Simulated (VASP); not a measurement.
# LiNbO3 (R3c) in VASP: notebook

Runs on LiNbO3. Level: PBE. Tasks: single point.

Program: VASP 6.6.1. These are calculated values, not measurements. Logs are shortened: lines on timing, memory, paths and dates and some standing lists are left out, and cuts for length are marked.

**1. The cell of the first run**

It takes space group R3c (No. 161, trigonal). The conventional cell has a = 5.190 Å, b = 5.190 Å, c = 14.014 Å, α = 90.00°, β = 90.00°, γ = 120.00°. Li (site symmetry 3) has 6 O at 2.08 to 2.27 Å within 2.8 Å. Within 2.5 Å of Nb (site symmetry 3) lie 6 O at 1.88 to 2.16 Å. Within 2.5 Å of O (site symmetry 1) lie 2 Nb at 1.88 to 2.16 Å and 2 Li at 2.08 to 2.27 Å.

**2. Single point, PBE**

INCAR reads:

```
ALGO = Normal ; EDIFF = 1E-7
ENCUT = 520 ; GGA = PE
ISIF = 2 ; ISMEAR = 0
LASPH = True ; LCHARG = False
LREAL = False ; LWAVE = False
NBANDS = 45 ; NELM = 80
PREC = Accurate ; SIGMA = 0.02
```

KPOINTS reads:

```
k-points
0
Gamma
  6 6 6
```

POSCAR reads:

```
LiNbO3
1.0
    2.5947506763      1.4980800015      4.6714899573
   -2.5947506763      1.4980800015      4.6714899573
    0.0000000000     -2.9961600029      4.6714899573
Li Nb O
2 2 6
Direct
    0.2816011486      0.2816011486      0.2816011486
    0.7816011486      0.7816011486      0.7816011486
    0.0004547331      0.0004547331      0.0004547331
    0.5004547331      0.5004547331      0.5004547331
    0.1104440530      0.3581696854      0.7211453799
    0.7211453799      0.1104440530      0.3581696854
    0.3581696854      0.7211453799      0.1104440530
    0.2211453799      0.8581696854      0.6104440530
    0.8581696854      0.6104440530      0.2211453799
    0.6104440530      0.2211453799      0.8581696854
```

Potentials or basis: VASP PAW PBE potentials, release 64 (Li_sv, Nb_sv, O).

The run is started by

```console
> cat potpaw_PBE.64/Li_sv/POTCAR potpaw_PBE.64/Nb_sv/POTCAR potpaw_PBE.64/O/POTCAR > POTCAR
> mpirun -np 1 vasp_std > vasp.out
```

OUTCAR:

```text
EDIFF = 1E-7
   ENCUT = 520
   GGA = PE
   ISIF = 2
   ISMEAR = 0
   LASPH = True
   LREAL = False
   NELM = 80
   PREC = Accurate

 ion  position               nearest neighbor table
   1  0.282  0.282  0.282-   9 2.08  10 2.08   8 2.08   6 2.27   5 2.27   7 2.27
   2  0.782  0.782  0.782-   5 2.08   6 2.08   7 2.08  10 2.27   9 2.27   8 2.27
   3  0.000  0.000  0.000-   7 1.88   6 1.88   5 1.88  10 2.16   8 2.16   9 2.16
   4  0.500  0.500  0.500-   8 1.88  10 1.88   9 1.88   6 2.16   7 2.16   5 2.16
   5  0.110  0.358  0.721-   3 1.88   2 2.08   4 2.16   1 2.27
   6  0.721  0.110  0.358-   3 1.88   2 2.08   4 2.16   1 2.27
   7  0.358  0.721  0.110-   3 1.88   2 2.08   4 2.16   1 2.27
   8  0.221  0.858  0.610-   4 1.88   1 2.08   3 2.16   2 2.27
   9  0.858  0.610  0.221-   4 1.88   1 2.08   3 2.16   2 2.27
  10  0.610  0.221  0.858-   4 1.88   1 2.08   3 2.16   2 2.27

  LATTYP: Found a trigonal (rhomboedric) cell.
 ALAT       =     5.5497561374
 COS(alpha) =     0.5628067350

  Lattice vectors:

 A1 = (   2.5947506763,   1.4980800015,   4.6714899573)
 A2 = (  -2.5947506763,   1.4980800015,   4.6714899573)
 A3 = (   0.0000000000,  -2.9961600029,   4.6714899573)

Analysis of symmetry for initial positions (statically):
=====================================================================
 Subroutine PRICEL returns:
 Original cell was already a primitive cell.

 Routine SETGRP: Setting up the symmetry group for a
 trigonal (rhombohedral) supercell.

 Subroutine GETGRP returns: Found  6 space group operations
 (whereof  3 operations were pure point group operations)
 out of a pool of 12 trial point group operations.

The static configuration has the point symmetry C_3 .
 The point group associated with its full space group is C_3v.

Analysis of symmetry for dynamics (positions and initial velocities):
=====================================================================
 Subroutine PRICEL returns:
 Original cell was already a primitive cell.

 Routine SETGRP: Setting up the symmetry group for a
 trigonal (rhombohedral) supercell.

 Subroutine GETGRP returns: Found  6 space group operations
 (whereof  3 operations were pure point group operations)
 out of a pool of 12 trial point group operations.

The dynamic configuration has the point symmetry C_3 .
 The point group associated with its full space group is C_3v.

 Subroutine INISYM returns: Found  6 space group operations
 (whereof  3 operations are pure point group operations),
 and found     1 'primitive' translations

----------------------------------------------------------------------------------------

                                     Primitive cell

  volume of cell :     108.9525

  direct lattice vectors                    reciprocal lattice vectors
     2.594750676  1.498080001  4.671489957     0.192696741  0.111253516  0.071354822
    -2.594750676  1.498080001  4.671489957    -0.192696741  0.111253516  0.071354822
     0.000000000 -2.996160003  4.671489957     0.000000000 -0.222507031  0.071354822

  length of vectors
     5.549756137  5.549756137  5.549756137     0.233668332  0.233668332  0.233668332

  position of ions in fractional coordinates (direct lattice)
     0.281601149  0.281601149  0.281601149
     0.781601149  0.781601149  0.781601149
     0.000454733  0.000454733  0.000454733
     0.500454733  0.500454733  0.500454733
     0.110444053  0.358169685  0.721145380
     0.721145380  0.110444053  0.358169685
     0.358169685  0.721145380  0.110444053
     0.221145380  0.858169685  0.610444053
     0.858169685  0.610444053  0.221145380
     0.610444053  0.221145380  0.858169685

  ion indices of the primitive-cell ions
   primitive index   ion index
                 1           1
                 2           2
                 3           3
                 4           4
                 5           5
                 6           6
                 7           7
                 8           8
                 9           9
                10          10

----------------------------------------------------------------------------------------

 KPOINTS: k-points

Automatic generation of k-mesh.
 Grid dimensions read from file:
 generate k-points for:    6    6    6

 Generating k-lattice:

  Cartesian coordinates                     Fractional coordinates (reciprocal lattice)
     0.032116124  0.018542253  0.011892470     0.166666667 -0.000000000  0.000000000
    -0.032116124  0.018542253  0.011892470    -0.000000000  0.166666667  0.000000000
     0.000000000 -0.037084505  0.011892470     0.000000000  0.000000000  0.166666667

  Length of vectors
     0.038944722  0.038944722  0.038944722

  Shift w.r.t. Gamma in fractional coordinates (k-lattice)
     0.000000000  0.000000000  0.000000000

 Subroutine IBZKPT returns following result:
 ===========================================

 Found     32 irreducible k-points:

 Following reciprocal coordinates:
            Coordinates               Weight
  0.000000  0.000000  0.000000      1.000000
  0.166667  0.000000  0.000000      6.000000
  0.333333 -0.000000 -0.000000      6.000000
  0.500000  0.000000  0.000000      3.000000
  0.166667  0.166667 -0.000000      6.000000
  0.333333  0.166667  0.000000     12.000000
[... 16 lines left out ...]
  0.500000  0.500000  0.166667      6.000000
 -0.333333  0.500000  0.166667     12.000000
 [... further k-points ...]
   k-points           NKPTS =     32   k-points in BZ     NKDIM =     32   number of bands    NBANDS=     45
   number of dos      NEDOS =    301   number of ions     NIONS =     10
   total plane-waves  NPLWV =  74088
   dimension x,y,z NGX =    42 NGY =   42 NGZ =   42
   dimension x,y,z NGXF=    84 NGYF=   84 NGZF=   84
   ions per type =               2   2   6
   NGX,Y,Z   is equivalent  to a cutoff of  12.58, 12.58, 12.58 a.u.
   NGXF,Y,Z  is equivalent  to a cutoff of  25.16, 25.16, 25.16 a.u.
 SYSTEM =  unknown system
   PREC   = accura    normal or accurate (medium, high low for compatibility)
   ISTART =      0    job   : 0-new  1-cont  2-samecut
   ICHARG =      2    charge: 1-file 2-atom 10-const
   ISPIN  =      1    spin polarized calculation?
   LNONCOLLINEAR =      F non collinear calculations
   LSORBIT =      F    spin-orbit coupling
   LASPH  =      T    aspherical Exc in radial PAW
   ENCUT  =  520.0 eV  38.22 Ry    6.18 a.u.  10.32 10.32 10.32*2*pi/ulx,y,z
   NELM   =     80;   NELMIN=  2; NELMDL= -5     # of ELM steps
   EDIFF  = 0.1E-06   stopping-criterion for ELM
   LREAL  =      F    real-space projection
   EDIFFG = 0.1E-05   stopping-criterion for IOM
   NSW    =      0    number of steps for IOM
   IBRION =     -1    ionic relax: 0-MD 1-quasi-New 2-CG
   NFREE  =      0    steps in history (QN), initial steepest desc. (CG)
   ISIF   =      2    stress and relaxation
   ISYM   =      2    0-nonsym 1-usesym 2-fastsym
   POTIM  = 0.5000    time-step for ionic-motion
   TEBEG  =    0.0;   TEEND  =   0.0 temperature during run
   PSTRESS=    0.0 pullay stress
   NELECT =      68.0000    total number of electrons
   NUPDOWN=      -1.0000    fix difference up-down
   EMIN   =  10.00;   EMAX   =-10.00  energy-range for DOS
   EFERMI =   0.00;   METHOD = LEGACY
   ISMEAR =     0;   SIGMA  =   0.02  broadening in eV -4-tet -1-fermi 0-gaus
   EFERMI_NEDOS =   21; number of points for ismear=-14 and -15
   IALGO  =     38    algorithm
   IMIX   =      4    mixing-type and parameters
     AMIX     =   0.40;   BMIX     =  1.00
     AMIX_MAG =   1.60;   BMIX_MAG =  1.00
  volume/ion in A,a.u.               =      10.90        73.52
  Fermi-wavevector in a.u.,A,eV,Ry     =   1.399046  2.643814 26.631092  1.957330
  Thomas-Fermi vector in A             =   2.522144
   LORBIT       =      0    0 simple, 1 ext, 2 COOP (PROOUT), +10 PAW based schemes
   GGA     = PE    functional components
   LHFCALC =     F    Hartree Fock is set to
   AEXX    =    0.0000 exact exchange contribution
   IVDW    =     0    specifies the selected vdW correction
   LEPSILON=     F    determine dielectric tensor
   LRPA    =     F    only Hartree local field effects (RPA)
 non-spin polarized calculation
 Gauss-broadening in eV      SIGMA  =   0.02
  energy-cutoff  :      520.00
  volume of cell :      108.95
 maximum number of plane-waves:      2964
 NGX is ok and might be reduce to    42

 number of electron      67.9999999 magnetization

 Free energy of the ion-electron system (eV)
  ---------------------------------------------------
  ext. energy  EPLUGINS =         0.00000000
  ---------------------------------------------------
  free energy    TOTEN  =       -80.04211248 eV

  energy without entropy =      -80.04211248  energy(sigma->0) =      -80.04211248

 E-fermi :   3.6108     XC(G=0): -10.6685

 val. band max:        3.3239003552   @ k =   0.1667   0.1667   0.1667
 cond. band min:       6.8793612501   @ k =   0.5000   0.3333   0.0000
 fundamental gap:      3.5554608949
 Fermi energy:         3.6108231501

 k-point     1 :       0.0000    0.0000    0.0000
  band No.  band energies     occupation
      1     -50.9120      2.00000
      2     -50.8987      2.00000
      3     -39.3407      2.00000
      4     -39.3384      2.00000
      5     -27.1849      2.00000
      6     -27.1849      2.00000
[... 37 lines left out ...]
     44      13.0359      0.00000
     45      13.0412      0.00000

 k-point     2 :       0.1667    0.0000    0.0000
  band No.  band energies     occupation
      1     -50.9111      2.00000
      2     -50.8996      2.00000
      3     -39.3405      2.00000
      4     -39.3386      2.00000
      5     -27.1770      2.00000
      6     -27.1758      2.00000
[... 37 lines left out ...]
     44      12.9424      0.00000
     45      12.9833      0.00000

 k-point     3 :       0.3333   -0.0000   -0.0000
  band No.  band energies     occupation
      1     -50.9087      2.00000
      2     -50.9020      2.00000
      3     -39.3401      2.00000
      4     -39.3390      2.00000
      5     -27.1539      2.00000
      6     -27.1507      2.00000
[... 37 lines left out ...]
     44      12.7405      0.00000
     45      12.7773      0.00000

 k-point     4 :       0.5000    0.0000    0.0000
  band No.  band energies     occupation
      1     -50.9053      2.00000
      2     -50.9053      2.00000
      3     -39.3396      2.00000
      4     -39.3396      2.00000
      5     -27.1197      2.00000
      6     -27.1197      2.00000
[... 901 lines left out ...]
     44      12.6938      0.00000
     45      12.9389      0.00000

 k-point    23 :       0.5000    0.5000    0.1667
  band No.  band energies     occupation
      1     -50.9073      2.00000
      2     -50.9034      2.00000
      3     -39.3399      2.00000
      4     -39.3392      2.00000
      5     -27.1840      2.00000
      6     -27.1747      2.00000
[... 37 lines left out ...]
     44      12.7280      0.00000
     45      13.2095      0.00000

 k-point    24 :      -0.3333    0.5000    0.1667
  band No.  band energies     occupation
      1     -50.9064      2.00000
      2     -50.9042      2.00000
      3     -39.3398      2.00000
      4     -39.3394      2.00000
      5     -27.1859      2.00000
      6     -27.1844      2.00000
[... 37 lines left out ...]
     44      12.6558      0.00000
     45      13.6025      0.00000

 [... further k-points ...]

------------------------ aborting loop because EDIFF is reached ----------------------------------------

  FORCE on cell =-STRESS in cart. coord.  units (eV):
  Direction    XX          YY          ZZ          XY          YZ          ZX
  --------------------------------------------------------------------------------------
  -------------------------------------------------------------------------------------
  Total       -0.2172375     -0.2172375     -0.2105376      0.0000000     -0.0000000      0.0000000
  in kB       -3.1945377     -3.1945377     -3.0960148      0.0000000     -0.0000000      0.0000000
  external PRESSURE =      -3.1616967 kB  Pullay stress =       0.0000000 kB

 VOLUME and BASIS-vectors are now :
 -----------------------------------------------------------------------------
  energy-cutoff  :      520.00
  volume of cell :      108.95
      direct lattice vectors                 reciprocal lattice vectors
     2.594750676  1.498080001  4.671489957     0.192696741  0.111253516  0.071354822
    -2.594750676  1.498080001  4.671489957    -0.192696741  0.111253516  0.071354822
     0.000000000 -2.996160003  4.671489957     0.000000000 -0.222507031  0.071354822

 POSITION                                       TOTAL-FORCE (eV/Angst)
 -----------------------------------------------------------------------------------
      0.00000      0.00000      3.94649        -0.000000      0.000000      0.003934
      0.00000      0.00000     10.95373        -0.000000      0.000000      0.003934
      0.00000      0.00000      0.00637        -0.000000     -0.000000     -0.023213
      0.00000      0.00000      7.01361        -0.000000     -0.000000     -0.023213
     -0.64279     -1.45865      5.55795         0.011252      0.000367      0.006426
      1.58462      0.17265      5.55795        -0.005944      0.009561      0.006426
     -0.94183      1.28599      5.55795        -0.005308     -0.009928      0.006426
     -1.65292     -0.21209      7.89369         0.005308     -0.009928      0.006426
      0.64279      1.53751      7.89369        -0.011252      0.000367      0.006426
      1.01013     -1.32543      7.89369         0.005944      0.009561      0.006426
 -----------------------------------------------------------------------------------
    total drift:                               -0.000000     -0.000001     -0.000420

  FREE ENERGIE OF THE ION-ELECTRON SYSTEM (eV)
  ---------------------------------------------------
  free  energy   TOTEN  =       -80.0421124831 eV

  energy  without entropy=      -80.0421124831  energy(sigma->0) =      -80.04211248
```

It took 3.2 min on 1 thread of Intel Xeon Platinum 8375C at 2.90GHz (Ice Lake), shared host; peak memory 0.32 GiB.

Results:

- Free energy: -80.0421 eV
- Largest force: 0.023 eV/Å
- Band gap on the k mesh: 3.56 eV (least direct gap 3.57 eV)

Forces on the atoms (eV/Å):
```
Li   0.000  0.000  0.004
Li   0.000  0.000  0.004
Nb   0.000  0.000 -0.023
Nb   0.000  0.000 -0.023
O    0.011  0.000  0.006
O   -0.006  0.010  0.006
O   -0.005 -0.010  0.006
O    0.005 -0.010  0.006
O   -0.011  0.000  0.006
O    0.006  0.010  0.006
```

Caveat: the cutoff is under 1.25 times the usual one of these potentials, so pressure, stress and relaxed cells hold a basis-set (Pulay) error. A hybrid or GW would open this gap; PBE tends to underestimate it.

**3. Single point, PBE, non-collinear spin, zero start, spin-orbit coupling**

INCAR reads:

```
SYSTEM = LiNbO3
PREC = Accurate
ENCUT = 520
EDIFF = 1E-6
ISMEAR = 0
SIGMA = 0.02
LREAL = .FALSE.
LASPH = .TRUE.
NELM = 150
ALGO = Normal
ISIF = 2
LWAVE = .FALSE.
LCHARG = .FALSE.
MAGMOM = 0 0 0 0 0 0 0 0 0 0 0 0 0 0 0 0 0 0 0 0 0 0 0 0 0 0 0 0 0 0
LORBIT = 11
LSORBIT = .TRUE.
GGA_COMPAT = .FALSE.
LORBMOM = .TRUE.
LMAXMIX = 4
GGA = PE
NBANDS = 88
KPAR = 2
```

KPOINTS reads:

```
Automatic mesh
0
G
  6 6 6
  0 0 0
```

POSCAR reads:

```
LiNbO3
1.0
    2.5947505979      1.4980799562      4.6714899528
   -2.5947505979      1.4980799562      4.6714899528
    0.0000000000     -2.9961599123      4.6714899528
Li Nb O
2 2 6
Direct
    0.2816011198      0.2816011198      0.2816011198
    0.7816011198      0.7816011198      0.7816011198
    0.0004547361      0.0004547361      0.0004547361
    0.5004547361      0.5004547361      0.5004547361
    0.1104440279      0.3581697208      0.7211453954
    0.7211453954      0.1104440279      0.3581697208
    0.3581697208      0.7211453954      0.1104440279
    0.2211453954      0.8581697208      0.6104440279
    0.8581697208      0.6104440279      0.2211453954
    0.6104440279      0.2211453954      0.8581697208
```

Potentials or basis: VASP PAW PBE potentials, release 64 (Li_sv, Nb_sv, O).

The run is started by

```console
> cat potpaw_PBE.64/Li_sv/POTCAR potpaw_PBE.64/Nb_sv/POTCAR potpaw_PBE.64/O/POTCAR > POTCAR
> mpirun -np 2 vasp_ncl > vasp.out
```

It took 11 min on 2 MPI ranks of Intel Xeon 6975P-C (Granite Rapids), shared host; peak memory 1 GiB.

The run converged. Its results:

* Free energy: -80.2018 eV
* Largest force: 0.018 eV/Å
* Net moment: 0.00 μB per cell
* Valence electrons inside the program's atomic spheres: Li 2.06; Nb 10.44; O 5.07

Forces in eV/Å, atoms in the order of the input:
```
Li   0.000  0.000  0.004
Li   0.000  0.000  0.004
Nb   0.000  0.000 -0.018
Nb   0.000  0.000 -0.018
O    0.010  0.000  0.005
O   -0.005  0.009  0.005
O   -0.005 -0.009  0.005
O    0.005 -0.009  0.005
O   -0.010  0.000  0.005
O    0.005  0.009  0.005
```

Moments on the atoms (μB; x, y, z):
```
Li  0.00 0.00 0.00
Li  0.00 0.00 0.00
Nb  0.00 0.00 0.00
Nb  0.00 0.00 0.00
O   0.00 0.00 0.00
O   0.00 0.00 0.00
O   0.00 0.00 0.00
O   0.00 0.00 0.00
O   0.00 0.00 0.00
O   0.00 0.00 0.00
```

Caveat: the cutoff is under 1.25 times the usual one of these potentials, so pressure, stress and relaxed cells hold a basis-set (Pulay) error.
